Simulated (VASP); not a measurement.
# MnO (P1) in VASP: relaxation of the atoms with PBE+U

Aim: the relaxation of the atoms of MnO with PBE+U.

Program: VASP 6.6.1. These are calculated values, not measurements. Logs are shortened: lines on timing, memory, paths and dates and some standing lists are left out, and cuts for length are marked.

## Step 1: The cell of the first run

The typed cell holds 4 atoms: a = 5.451 Å, b = 5.451 Å, c = 5.451 Å, α = 33.56°, β = 33.56°, γ = 33.56°.

## Step 2: Relaxation of the atoms, PBE+U, collinear spin, antiferromagnetic start

INCAR reads:

```
PREC = Accurate
ENCUT = 520
EDIFF = 1E-7
ISMEAR = -1
SIGMA = 0.1
LREAL = False
LASPH = True
NELM = 200
ALGO = Normal
ISIF = 2
LWAVE = False
LCHARG = False
ISPIN = 2
MAGMOM = 4.69 -4.69 0 0
LORBIT = 11
LMAXMIX = 4
LDAU = True
LDAUTYPE = 2
LDAUL = 2 -1
LDAUU = 5 0
LDAUJ = 0 0
LDAUPRINT = 1
GGA = PE
IBRION = 2
NSW = 50
EDIFFG = -0.01
GGA_COMPAT = False
NELMIN = 4
```

KPOINTS reads:

```
regular mesh
0
Gamma
  2 2 2
```

POSCAR reads:

```
MnO
1.0
    4.4510000000      2.2255000000      2.2255000000
    2.2255000000      4.4510000000      2.2255000000
    2.2255000000      2.2255000000      4.4510000000
Mn O
2 2
Direct
    0.0000000000      0.0000000000      0.0000000000
    0.5000000000      0.5000000000      0.5000000000
    0.2515000000      0.2508000000      0.2499000000
    0.7500000000      0.7516000000      0.7501000000
```

Potentials or basis: VASP PAW PBE potentials, release 64 (Mn_pv, O).

The run is started by

```bash
cat potpaw_PBE.64/Mn_pv/POTCAR potpaw_PBE.64/O/POTCAR > POTCAR
mpirun -np 1 vasp_std > vasp.out
```

OUTCAR:

```text
PREC = Accurate
   ENCUT = 520
   EDIFF = 1E-7
   ISMEAR = -1
   LREAL = False
   LASPH = True
   NELM = 200
   ISIF = 2
   ISPIN = 2
   LORBIT = 11
   GGA = PE
   IBRION = 2
   NSW = 50
   EDIFFG = -0.01
   NELMIN = 4

 ion  position               nearest neighbor table
   1  0.000  0.000  0.000-   3 2.22   3 2.22   3 2.22   4 2.23   4 2.23   4 2.23   2 3.15   2 3.15
                             2 3.15   2 3.15   2 3.15   2 3.15
   2  0.500  0.500  0.500-   4 2.22   4 2.22   4 2.22   3 2.23   3 2.23   3 2.23   1 3.15   1 3.15
                             1 3.15   1 3.15   1 3.15   1 3.15
   3  0.252  0.251  0.250-   1 2.22   1 2.22   1 2.22   2 2.23   2 2.23   2 2.23
   4  0.750  0.752  0.750-   2 2.22   2 2.22   2 2.22   1 2.23   1 2.23   1 2.23

  LATTYP: Found a trigonal (rhomboedric) cell.
 ALAT       =     5.4513394226
 COS(alpha) =     0.8333333333

  Lattice vectors:

 A1 = (   4.4510000000,   2.2255000000,   2.2255000000)
 A2 = (   2.2255000000,   4.4510000000,   2.2255000000)
 A3 = (   2.2255000000,   2.2255000000,   4.4510000000)

Analysis of symmetry for initial positions (statically):
=====================================================================
 Subroutine PRICEL returns:
 Original cell was already a primitive cell.

 Routine SETGRP: Setting up the symmetry group for a
 trigonal (rhombohedral) supercell.

 Subroutine GETGRP returns: Found  1 space group operations
 (whereof  1 operations were pure point group operations)
 out of a pool of 12 trial point group operations.

The static configuration has the point symmetry C_1 .

Analysis of symmetry for dynamics (positions and initial velocities):
=====================================================================
 Subroutine PRICEL returns:
 Original cell was already a primitive cell.

 Routine SETGRP: Setting up the symmetry group for a
 trigonal (rhombohedral) supercell.

 Subroutine GETGRP returns: Found  1 space group operations
 (whereof  1 operations were pure point group operations)
 out of a pool of 12 trial point group operations.

The dynamic configuration has the point symmetry C_1 .

Analysis of structural, dynamic, and magnetic symmetry:
[... 295 lines left out ...]
  o =  0.9810  v =  0.0079  0.0013  0.7958 -0.0090  0.6055  0.0000  0.0000  0.0000  0.0000  0.0000      0.0000  0.0000  0.0000  0.0000  0.0000  0.0000  0.0000  0.0000  0.0000  0.0000
  o =  0.9810  v = -0.0054  0.0094 -0.6055 -0.0034  0.7958  0.0000  0.0000  0.0000  0.0000  0.0000      0.0000  0.0000  0.0000  0.0000  0.0000  0.0000  0.0000  0.0000  0.0000  0.0000

atom =   2  type =  1  l = 2

 onsite density matrix

spin component  1

  0.0177 -0.0004  0.0033 -0.0004 -0.0000
 -0.0004  0.0177 -0.0016 -0.0004  0.0028
  0.0033 -0.0016  0.0842 -0.0016  0.0001
 -0.0004 -0.0004 -0.0016  0.0177 -0.0028
 -0.0000  0.0028  0.0001 -0.0028  0.0842

spin component  2

  0.9401 -0.0002  0.0004 -0.0002 -0.0000
 -0.0002  0.9401 -0.0002 -0.0002  0.0003
  0.0004 -0.0002  0.9810 -0.0002  0.0000
 -0.0002 -0.0002 -0.0002  0.9401 -0.0003
 -0.0000  0.0003  0.0000 -0.0003  0.9810

 occupancies and eigenvectors

  o =  0.0169  v = -0.5791 -0.5706  0.0002 -0.5822 -0.0007  0.0000  0.0000  0.0000  0.0000  0.0000      0.0000  0.0000  0.0000  0.0000  0.0000  0.0000  0.0000  0.0000  0.0000  0.0000
  o =  0.0178  v = -0.6526 -0.1015  0.0478  0.7485  0.0360  0.0000  0.0000  0.0000  0.0000  0.0000      0.0000  0.0000  0.0000  0.0000  0.0000  0.0000  0.0000  0.0000  0.0000  0.0000
  o =  0.0178  v = -0.4862  0.8134  0.0364 -0.3136 -0.0483  0.0000  0.0000  0.0000  0.0000  0.0000      0.0000  0.0000  0.0000  0.0000  0.0000  0.0000  0.0000  0.0000  0.0000  0.0000
  o =  0.0844  v =  0.0301 -0.0488  0.6053  0.0192 -0.7937  0.0000  0.0000  0.0000  0.0000  0.0000      0.0000  0.0000  0.0000  0.0000  0.0000  0.0000  0.0000  0.0000  0.0000  0.0000
  o =  0.0845  v = -0.0388 -0.0062 -0.7937  0.0451 -0.6054  0.0000  0.0000  0.0000  0.0000  0.0000      0.0000  0.0000  0.0000  0.0000  0.0000  0.0000  0.0000  0.0000  0.0000  0.0000
  o =  0.9397  v =  0.0000  0.0000  0.0000  0.0000  0.0000 -0.5788 -0.5718  0.0001 -0.5814 -0.0004      0.0000  0.0000  0.0000  0.0000  0.0000  0.0000  0.0000  0.0000  0.0000  0.0000
  o =  0.9403  v =  0.0000  0.0000  0.0000  0.0000  0.0000 -0.6845 -0.0467  0.0097  0.7274  0.0063      0.0000  0.0000  0.0000  0.0000  0.0000  0.0000  0.0000  0.0000  0.0000  0.0000
  o =  0.9403  v =  0.0000  0.0000  0.0000  0.0000  0.0000 -0.4431  0.8190  0.0067 -0.3643 -0.0102      0.0000  0.0000  0.0000  0.0000  0.0000  0.0000  0.0000  0.0000  0.0000  0.0000
  o =  0.9810  v =  0.0000  0.0000  0.0000  0.0000  0.0000  0.0062 -0.0097  0.6048  0.0041 -0.7963      0.0000  0.0000  0.0000  0.0000  0.0000  0.0000  0.0000  0.0000  0.0000  0.0000
  o =  0.9810  v =  0.0000  0.0000  0.0000  0.0000  0.0000 -0.0074 -0.0011 -0.7963  0.0088 -0.6048      0.0000  0.0000  0.0000  0.0000  0.0000  0.0000  0.0000  0.0000  0.0000  0.0000

--------------------------------------- Ionic step        4  -------------------------------------------

 number of electron      37.9999990 magnetization       0.0000003

 Free energy of the ion-electron system (eV)
  ---------------------------------------------------
  ext. energy  EPLUGINS =         0.00000000
  ---------------------------------------------------
  free energy    TOTEN  =       -29.95648395 eV

  energy without entropy =      -29.95641938  energy(sigma->0) =      -29.95645166

 E-fermi :   6.8901     XC(G=0): -11.7363

 val. band max:        5.9051085147   @ k =   0.5000   0.5000   0.5000
 cond. band min:       7.7920042752   @ k =   0.0000   0.0000   0.0000
 fundamental gap:      1.8868957605
 Fermi energy:         6.8901285563

 spin component 1

 k-point     1 :       0.0000    0.0000    0.0000
  band No.  band energies     occupation
      1     -42.9018      1.00000
      2     -42.8374      1.00000
      3     -42.8371      1.00000
      4     -37.9613      1.00000
      5     -37.9011      1.00000
      6     -37.9007      1.00000
[... 197 lines left out ...]
     22      11.1723      0.00000
     23      11.1949      0.00000
 Fermi energy:         6.8901285563

 spin component 2

 k-point     1 :       0.0000    0.0000    0.0000
  band No.  band energies     occupation
      1     -42.9002      1.00000
      2     -42.8357      1.00000
      3     -42.8354      1.00000
      4     -37.9628      1.00000
      5     -37.9028      1.00000
      6     -37.9024      1.00000
[... 228 lines left out ...]
  FREE ENERGIE OF THE ION-ELECTRON SYSTEM (eV)
  ---------------------------------------------------
  free  energy   TOTEN  =       -29.9564839510 eV

  energy  without entropy=      -29.9564193765  energy(sigma->0) =      -29.95645166

 reached required accuracy - stopping structural energy minimisation

 total charge

# of ion       s       p       d       tot
------------------------------------------
    1        0.186   6.180   4.984  11.350
    2        0.186   6.180   4.984  11.350
    3        1.540   3.491   0.000   5.030
    4        1.540   3.491   0.000   5.030
--------------------------------------------------
tot          3.452  19.341   9.967  32.760

 magnetization (x)

# of ion       s       p       d       tot
------------------------------------------
    1        0.029   0.022   4.551   4.602
    2       -0.029  -0.022  -4.551  -4.602
    3       -0.000   0.000   0.000   0.000
    4       -0.000  -0.000   0.000  -0.000
--------------------------------------------------
tot         -0.000  -0.000   0.000  -0.000
```

It took 4.5 min on 1 thread of Oxide Virtual Turin-like, shared host; peak memory 0.27 GiB.

What came out:

- Free energy: -29.9565 eV
- Energy gained by relaxing: 0.1 meV/atom
- Ionic steps: 4
- Pressure after relaxing: 6.1 GPa
- Largest force after relaxing: 0.004 eV/Å
- Band gap on the k mesh: 1.89 eV
- Net moment: 0.00 μB per cell
- Site moments: Mn +4.60, -4.60; O +0.00, -0.00 μB
- Valence electrons inside the program's atomic spheres: Mn 11.35; O 5.03

Forces on the atoms (eV/Å):
```
Mn   0.000  0.001  0.000
Mn   0.001  0.001  0.000
O   -0.001  0.002  0.002
O    0.000 -0.004 -0.002
```

Stress tensor (GPa, compression positive):
```
 6.15 -4.04 -4.04
-4.04  6.15 -4.04
-4.04 -4.04  6.15
```

Step by step:
| step | energy change (eV) | largest force (eV/Å) | pressure (GPa) |
| --- | --- | --- | --- |
| 1 | 0.0000 | 0.0523 | 6.14 |
| 2 | -0.0002 | 0.0294 | 6.15 |
| 3 | -0.0004 | 0.0192 | 6.15 |
| 4 | -0.0004 | 0.0042 | 6.15 |

Final structure:
```xyz
4
Lattice="4.4510 2.2255 2.2255 2.2255 4.4510 2.2255 2.2255 2.2255 4.4510" Properties=species:S:1:pos:R:3 pbc="T T T"
Mn    0.0030    0.0034    0.0022
Mn    4.4539    4.4544    4.4532
O     2.2289    2.2287    2.2274
O     6.6793    6.6805    6.6789
```

Eigenvalues of the final occupation matrices:
```tsv
site	spin	trace	eigenvalues
site 1 d	1	4.78	0.94 0.94 0.94 0.98 0.98
site 1 d	2	0.22	0.02 0.02 0.02 0.08 0.08
site 2 d	1	0.22	0.02 0.02 0.02 0.08 0.08
site 2 d	2	4.78	0.94 0.94 0.94 0.98 0.98
```

Caveat: the k points lie up to 1.17 Å⁻¹ apart, too coarse for converged energies, forces and pressures.
